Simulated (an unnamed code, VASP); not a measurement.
## Two plane-wave programs on InGaAs

File INCAR:

```
ALGO = Normal
DIPOL = 0.5 0.5 0.270
EDIFF = 1E-6
ENCUT = 400
GGA = PE
GGA_COMPAT = False
IDIPOL = 3
ISIF = 2
ISMEAR = 0
ISPIN = 2
IVDW = 12
LASPH = True
LCHARG = True
LDIPOL = True
LELF = True
LORBIT = 11
LREAL = False
LVACPOTAV = True
LVHAR = True
LWAVE = False
MAGMOM = 0 0 1
NBANDS = 26
NELM = 200
NELMDL = -8
PREC = Accurate
SIGMA = 0.05
```

Contents of KPOINTS:

```
k-points
0
Gamma
  6 6 1
```

Contents of POSCAR:

```
InGaAs
1.0
    4.3353547912      0.0000000000      0.0000000000
   -2.1676773956      3.7545273836      0.0000000000
    0.0000000000      0.0000000000     17.6695326066
In As Ga
1 1 1
Direct
    0.3333333333      0.6666666667      0.2642702957
    0.6666666667      0.3333333333      0.2263783706
    1.0000000000      0.0000000000      0.3202989424
```

Input for the unnamed code:

```yaml
crystal:
  lattice:
    - [4.3353547912, 0.0, 0.0]
    - [-2.1676773956, 3.7545273836, 0.0]
    - [0.0, 0.0, 17.6695326066]
  atoms:
    - { symbol: In, position: [0.3333333333, 0.6666666667, 0.2642702957] }
    - { symbol: As, position: [0.6666666667, 0.3333333333, 0.2263783706] }
    - { symbol: Ga, position: [1.0, 0.0, 0.3202989424], spin: 1.0 }
basis:
  ecutwfc: 420
kpoints:
  mp_grid: { grid: [6, 6, 1] }
hamiltonian:
  xc: pbe
  pseudopotentials: { kind: paw, paw: { folder: soft_1 } }
  dispersion: d3bj
scf:
  occupations: { method: gaussian, width: 0.05 }
output:
  forces: true
  eigenvalues: true
  populations: true
magnetization:
  spin_polarized: true
efield:
  axis: 3
  dipole_correction: true
  ramp_width: 0.04
```

Alike in both runs: task single point; functional PBE; dispersion D3(BJ); k mesh 6 × 6 × 1; occupations gaussian, width 0.05 eV; collinear spin.

```csv
,VASP,unnamed code
version,VASP 6.6.1,unnamed code
potentials or method,"VASP PAW PBE potentials, release 64 (In_d, As, Ga_d), cutoff 400 eV","scalar-relativistic, plane waves, PAW"
valence electrons in the cell,31,41
```

|  | VASP | unnamed code | unnamed code less VASP |
| --- | --- | --- | --- |
| gap on the k mesh at the Fermi level (eV) | none | none | - |
| rms of the force components (eV/Å) | 0.683 | 0.676 | -0.0071 |
| net moment per atom (μB) | 0.00 | 0.00 | 0.000 |
| work function, face that differs most (eV) | 4.33 | 4.33 | +0.001 |

Atom by atom the forces differ by 0.007 eV/Å (rms over components). A gap of «none» marks a metal or a gap that the smearing closes. VASP's potentials hold 31 valence electrons a cell and the unnamed code's 41, so a difference there can come from the potentials and not from the codes. The unnamed code's warnings: filled band counts differ across k points, seeded moment not kept, stability check not made.

Time and hardware:

|  | unnamed code | VASP |
| --- | --- | --- |
| wall time | 19 s | not given |
| run on | 1 thread | 1 core |
| processor | Arm Neoverse V2 | Intel Xeon 8259CL |
| launch command | `dft run input.yaml --threads 1 --pin off --max-ram 3072MiB --backend cpu --events-out ev --progress --plain --runs-dir out` | `mpirun -np 1 vasp_std > vasp.out` |

Each run was timed once on a host shared with other jobs, which can slow it. A run may also have computed things that aren't shown. The unnamed code was a development build. These times show the scale of the cost.
